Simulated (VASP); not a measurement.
# B5C2 (F222) in VASP: single point with PBE

Aim: the single point of B5C2 with PBE.

Program: VASP 6.6.1. These are calculated values, not measurements. Logs are shortened: lines on timing, memory, paths and dates and some standing lists are left out, and cuts for length are marked.

**1. The cell of the first run**

The structure is orthorhombic, space group F222 (No. 22). Conventional cell: a = 5.655 Å, b = 5.774 Å, c = 6.347 Å, α = 90.00°, β = 90.00°, γ = 90.00°. Within 2.3 Å of B (site symmetry 222) lie 6 B at 1.67 to 2.20 Å and 2 C at 2.11 Å. B (site symmetry 2) has 2 C at 1.61 Å and 1 B at 1.75 Å within 2.1 Å. Within 2.3 Å of B (site symmetry 2) lie 2 C at 1.62 Å and 3 B at 1.67 to 2.22 Å. Within 2.2 Å of C (site symmetry 2) lie 5 B at 1.61 to 2.11 Å and 1 C at 2.13 Å.

The cell was generated, and may not be a known phase.

**2. Single point, PBE**

The input, INCAR:

```
PREC     = Accurate       # precision mode
ENCUT    = 600            # plane-wave cutoff, eV
EDIFF    = 1E-6           # SCF threshold, eV
ISMEAR   = 0              # smearing method
SIGMA    = 0.2            # smearing width, eV
LREAL    = F              # projectors in reciprocal space
LASPH    = T              # aspherical terms in the spheres
NELM     = 120            # most SCF steps
ALGO     = Normal         # electronic algorithm
ISIF     = 2              # what is computed and relaxed
LWAVE    = F              # write WAVECAR
LCHARG   = F              # write CHGCAR
GGA      = PE             # functional
NBANDS   = 20             # bands
GGA_COMPAT= F
```

The input, KPOINTS:

```
regular mesh
0
Gamma
  5 5 5
```

The input, POSCAR:

```
B5C2
1.0
    0.0000000000      2.8275831627      2.8869235937
    3.1736296293      0.0000000000      2.8869235937
    3.1736296293      2.8275831627      0.0000000000
B C
5 2
Direct
    0.2500000000      0.2500000000      0.2500000000
    0.3485721699      0.3485721699      0.6514278301
    0.6514278301      0.6514278301      0.3485721699
    0.5399254571      0.5399254571     -0.0399254571
   -0.0399254571     -0.0399254571      0.5399254571
    0.9181209850      0.5818790150      0.5818790150
    0.5818790150      0.9181209850      0.9181209850
```

Potentials or basis: VASP PAW PBE potentials, release 64 (B, C).

Started as:

```bash
cat potpaw_PBE.64/B/POTCAR potpaw_PBE.64/C/POTCAR > POTCAR
mpirun -np 1 vasp_std > vasp.out
```

OUTCAR:

```text
PREC = Accurate
   ENCUT = 600
   EDIFF = 1E-6
   ISMEAR = 0
   LREAL = F
   LASPH = T
   NELM = 120
   ISIF = 2
   GGA = PE

 ion  position               nearest neighbor table
   1  0.250  0.250  0.250-   4 1.67   5 1.67   6 2.11   7 2.11
   2  0.349  0.349  0.651-   6 1.61   7 1.61   3 1.75
   3  0.651  0.651  0.349-   6 1.61   7 1.61   2 1.75
   4  0.540  0.540  0.960-   6 1.62   7 1.62   1 1.67
   5  0.960  0.960  0.540-   6 1.62   7 1.62   1 1.67
   6  0.918  0.582  0.582-   2 1.61   3 1.61   4 1.62   5 1.62   1 2.11
   7  0.582  0.918  0.918-   2 1.61   3 1.61   4 1.62   5 1.62   1 2.11

  LATTYP: Found a face centered orthorhombic cell.
 ALAT       =     5.6551663254
 B/A-ratio  =     1.0209862726
 C/A-ratio  =     1.1223824187

  Lattice vectors:

 A1 = (  -3.1736296293,   0.0000000000,  -2.8869235937)
 A2 = (  -3.1736296293,   2.8275831627,   0.0000000000)
 A3 = (   0.0000000000,   2.8275831627,  -2.8869235937)

Analysis of symmetry for initial positions (statically):
=====================================================================
 Subroutine PRICEL returns:
 Original cell was already a primitive cell.

 Routine SETGRP: Setting up the symmetry group for a
 face centered orthorhombic supercell.

 Subroutine GETGRP returns: Found  4 space group operations
 (whereof  4 operations were pure point group operations)
 out of a pool of  8 trial point group operations.

The static configuration has the point symmetry D_2 .

Analysis of symmetry for dynamics (positions and initial velocities):
=====================================================================
 Subroutine PRICEL returns:
 Original cell was already a primitive cell.

 Routine SETGRP: Setting up the symmetry group for a
 face centered orthorhombic supercell.

 Subroutine GETGRP returns: Found  4 space group operations
 (whereof  4 operations were pure point group operations)
 out of a pool of  8 trial point group operations.

The dynamic configuration has the point symmetry D_2 .

 Subroutine INISYM returns: Found  4 space group operations
 (whereof  4 operations are pure point group operations),
 and found     1 'primitive' translations

----------------------------------------------------------------------------------------

                                     Primitive cell

  volume of cell :      51.8128

  direct lattice vectors                    reciprocal lattice vectors
     0.000000000  2.827583163  2.886923594    -0.157548315  0.176829459  0.173194747
     3.173629629  0.000000000  2.886923594     0.157548315 -0.176829459  0.173194747
     3.173629629  2.827583163  0.000000000     0.157548315  0.176829459 -0.173194747

  length of vectors
     4.040984333  4.290250909  4.250547208     0.293405094  0.293405094  0.293405094

  position of ions in fractional coordinates (direct lattice)
     0.250000000  0.250000000  0.250000000
     0.348572170  0.348572170  0.651427830
     0.651427830  0.651427830  0.348572170
     0.539925457  0.539925457  0.960074543
     0.960074543  0.960074543  0.539925457
     0.918120985  0.581879015  0.581879015
     0.581879015  0.918120985  0.918120985

  ion indices of the primitive-cell ions
   primitive index   ion index
                 1           1
                 2           2
                 3           3
                 4           4
                 5           5
                 6           6
                 7           7

----------------------------------------------------------------------------------------

 KPOINTS: regular mesh

Automatic generation of k-mesh.
 Grid dimensions read from file:
 generate k-points for:    5    5    5

 Generating k-lattice:

  Cartesian coordinates                     Fractional coordinates (reciprocal lattice)
    -0.031509663  0.035365892  0.034638949     0.200000000  0.000000000  0.000000000
     0.031509663 -0.035365892  0.034638949     0.000000000  0.200000000  0.000000000
     0.031509663  0.035365892 -0.034638949    -0.000000000 -0.000000000  0.200000000

  Length of vectors
     0.058681019  0.058681019  0.058681019

  Shift w.r.t. Gamma in fractional coordinates (k-lattice)
     0.000000000  0.000000000  0.000000000

 Subroutine IBZKPT returns following result:
 ===========================================

 Found     27 irreducible k-points:

 Following reciprocal coordinates:
            Coordinates               Weight
  0.000000  0.000000  0.000000      1.000000
  0.200000 -0.000000 -0.000000      8.000000
  0.400000 -0.000000 -0.000000      8.000000
  0.200000  0.200000  0.000000      2.000000
  0.400000  0.200000 -0.000000      8.000000
 -0.400000  0.200000  0.000000      8.000000
[... 16 lines left out ...]
 -0.400000 -0.000000  0.400000      4.000000
 -0.400000  0.200000  0.400000      4.000000
 [... further k-points ...]
   k-points           NKPTS =     27   k-points in BZ     NKDIM =     27   number of bands    NBANDS=     20
   number of dos      NEDOS =    301   number of ions     NIONS =      7
   total plane-waves  NPLWV =  41472
   dimension x,y,z NGX =    32 NGY =   36 NGZ =   36
   dimension x,y,z NGXF=    64 NGYF=   72 NGZF=   72
   ions per type =               5   2
   NGX,Y,Z   is equivalent  to a cutoff of  13.16, 13.95, 14.08 a.u.
   NGXF,Y,Z  is equivalent  to a cutoff of  26.33, 27.90, 28.16 a.u.
 SYSTEM =  unknown system
   PREC   = accura    normal or accurate (medium, high low for compatibility)
   ISTART =      0    job   : 0-new  1-cont  2-samecut
   ICHARG =      2    charge: 1-file 2-atom 10-const
   ISPIN  =      1    spin polarized calculation?
   LNONCOLLINEAR =      F non collinear calculations
   LSORBIT =      F    spin-orbit coupling
   LASPH  =      T    aspherical Exc in radial PAW
   ENCUT  =  600.0 eV  44.10 Ry    6.64 a.u.   8.07  8.57  8.49*2*pi/ulx,y,z
   NELM   =    120;   NELMIN=  2; NELMDL= -5     # of ELM steps
   EDIFF  = 0.1E-05   stopping-criterion for ELM
   LREAL  =      F    real-space projection
   EDIFFG = 0.1E-04   stopping-criterion for IOM
   NSW    =      0    number of steps for IOM
   IBRION =     -1    ionic relax: 0-MD 1-quasi-New 2-CG
   NFREE  =      0    steps in history (QN), initial steepest desc. (CG)
   ISIF   =      2    stress and relaxation
   ISYM   =      2    0-nonsym 1-usesym 2-fastsym
   POTIM  = 0.5000    time-step for ionic-motion
   TEBEG  =    0.0;   TEEND  =   0.0 temperature during run
   PSTRESS=    0.0 pullay stress
   NELECT =      23.0000    total number of electrons
   NUPDOWN=      -1.0000    fix difference up-down
   EMIN   =  10.00;   EMAX   =-10.00  energy-range for DOS
   EFERMI =   0.00;   METHOD = LEGACY
   ISMEAR =     0;   SIGMA  =   0.20  broadening in eV -4-tet -1-fermi 0-gaus
   EFERMI_NEDOS =   21; number of points for ismear=-14 and -15
   IALGO  =     38    algorithm
   IMIX   =      4    mixing-type and parameters
     AMIX     =   0.40;   BMIX     =  1.00
     AMIX_MAG =   1.60;   BMIX_MAG =  1.00
  volume/ion in A,a.u.               =       7.40        49.95
  Fermi-wavevector in a.u.,A,eV,Ry     =   1.248835  2.359956 21.219502  1.559589
  Thomas-Fermi vector in A             =   2.382904
   LORBIT       =      0    0 simple, 1 ext, 2 COOP (PROOUT), +10 PAW based schemes
   GGA     = PE    functional components
   LHFCALC =     F    Hartree Fock is set to
   AEXX    =    0.0000 exact exchange contribution
   IVDW    =     0    specifies the selected vdW correction
   LEPSILON=     F    determine dielectric tensor
   LRPA    =     F    only Hartree local field effects (RPA)
 non-spin polarized calculation
 Gauss-broadening in eV      SIGMA  =   0.20
  energy-cutoff  :      600.00
  volume of cell :       51.81
 maximum number of plane-waves:      1742
   NGX = 17   NGY = 17   NGZ = 17

 number of electron      22.9999999 magnetization

 Free energy of the ion-electron system (eV)
  ---------------------------------------------------
  ext. energy  EPLUGINS =         0.00000000
  ---------------------------------------------------
  free energy    TOTEN  =       -46.95349983 eV

  energy without entropy =      -46.93000733  energy(sigma->0) =      -46.94175358

 E-fermi :   6.1695     XC(G=0): -11.6652

 val. band max:        6.0942803219   @ k =  -0.2000   0.4000   0.4000
 cond. band min:       6.2280298914   @ k =   0.4000   0.0000   0.2000
 fundamental gap:      0.1337495696
 Fermi energy:         6.1695018339

 k-point     1 :       0.0000    0.0000    0.0000
  band No.  band energies     occupation
      1     -10.8753      2.00000
      2      -4.6495      2.00000
      3      -3.2605      2.00000
      4      -1.5761      2.00000
      5      -0.9543      2.00000
      6       0.1752      2.00000
[... 12 lines left out ...]
     19      15.9805      0.00000
     20      16.4262      0.00000

 k-point     2 :       0.2000   -0.0000   -0.0000
  band No.  band energies     occupation
      1     -10.5554      2.00000
      2      -5.6367      2.00000
      3      -3.1805      2.00000
      4      -1.8142      2.00000
      5      -1.2844      2.00000
      6      -0.2602      2.00000
[... 12 lines left out ...]
     19      15.0365      0.00000
     20      16.5112      0.00000

 k-point     3 :       0.4000   -0.0000   -0.0000
  band No.  band energies     occupation
      1      -9.7610      2.00000
      2      -7.1869      2.00000
      3      -3.3305      2.00000
      4      -2.1602      2.00000
      5      -1.5462      2.00000
      6      -0.9679      2.00000
[... 12 lines left out ...]
     19      15.3528      0.00000
     20      16.1744      0.00000

 k-point     4 :       0.2000    0.2000    0.0000
  band No.  band energies     occupation
      1     -10.4441      2.00000
      2      -5.4126      2.00000
      3      -4.1253      2.00000
      4      -1.9882      2.00000
      5      -1.3020      2.00000
      6       0.2548      2.00000
[... 429 lines left out ...]
 k-point    23 :      -0.4000   -0.0000    0.4000
  band No.  band energies     occupation
      1      -9.1627      2.00000
      2      -6.7325      2.00000
      3      -5.0886      2.00000
      4      -3.8607      2.00000
      5      -2.1401      2.00000
      6      -0.2590      2.00000
[... 12 lines left out ...]
     19      14.2998      0.00000
     20      15.5514      0.00000

 k-point    24 :      -0.4000    0.2000    0.4000
  band No.  band energies     occupation
      1      -9.2223      2.00000
      2      -7.0547      2.00000
      3      -5.1576      2.00000
      4      -3.6705      2.00000
      5      -0.6747      2.00000
      6      -0.0155      2.00000
[... 12 lines left out ...]
     19      14.4706      0.00000
     20      15.3960      0.00000

 [... further k-points ...]
[... 5 lines left out ...]
  --------------------------------------------------------------------------------------
  -------------------------------------------------------------------------------------
  Total        0.1910908     -0.0712658      0.0218934      0.0000000      0.0000000      0.0000000
  in kB        5.9089940     -2.2037133      0.6769958      0.0000000      0.0000000      0.0000000
  external PRESSURE =       1.4607588 kB  Pullay stress =       0.0000000 kB

 VOLUME and BASIS-vectors are now :
 -----------------------------------------------------------------------------
  energy-cutoff  :      600.00
  volume of cell :       51.81
      direct lattice vectors                 reciprocal lattice vectors
     0.000000000  2.827583163  2.886923594    -0.157548315  0.176829459  0.173194747
     3.173629629  0.000000000  2.886923594     0.157548315 -0.176829459  0.173194747
     3.173629629  2.827583163  0.000000000     0.157548315  0.176829459 -0.173194747

 POSITION                                       TOTAL-FORCE (eV/Angst)
 -----------------------------------------------------------------------------------
      1.58681      1.41379      1.44346        -0.000000      0.000000     -0.000000
      3.17363      2.82758      2.01260        -0.000000     -0.000000     -0.030998
      3.17363      2.82758      3.76124        -0.000000     -0.000000      0.030998
      4.76044      4.24137      3.11745        -0.000000      0.000000     -0.022836
      4.76044      4.24137      5.54332        -0.000000      0.000000      0.022836
      3.69334      4.24137      4.33039        -0.063220      0.000000     -0.000000
      5.82755      4.24137      4.33039         0.063220      0.000000     -0.000000
 -----------------------------------------------------------------------------------
    total drift:                                0.000000      0.000000      0.000000

  FREE ENERGIE OF THE ION-ELECTRON SYSTEM (eV)
  ---------------------------------------------------
  free  energy   TOTEN  =       -46.9534998276 eV

  energy  without entropy=      -46.9300073313  energy(sigma->0) =      -46.94175358
```

Wall time 30 s (1 thread of Intel Xeon 8481C, shared host); peak memory 0.19 GiB.

What came out:

- Free energy: -46.9535 eV
- Pressure: 0.1 GPa
- Largest force: 0.063 eV/Å
- Band gap on the k mesh: zero (an odd number of electrons rules out a gap without spin polarisation)

Forces in eV/Å, atoms in the order of the input:
```
B    0.000  0.000  0.000
B    0.000  0.000 -0.031
B    0.000  0.000  0.031
B    0.000  0.000 -0.023
B    0.000  0.000  0.023
C   -0.063  0.000  0.000
C    0.063  0.000  0.000
```

Caveat: the k points lie up to 0.37 Å⁻¹ apart, too coarse for converged energies and pressures of a metal; an odd number of electrons without spin polarisation forces a metal; a magnetic or distorted state may lie lower.

The gap in the log of VASP goes by the Fermi energy; the results here count the filled bands.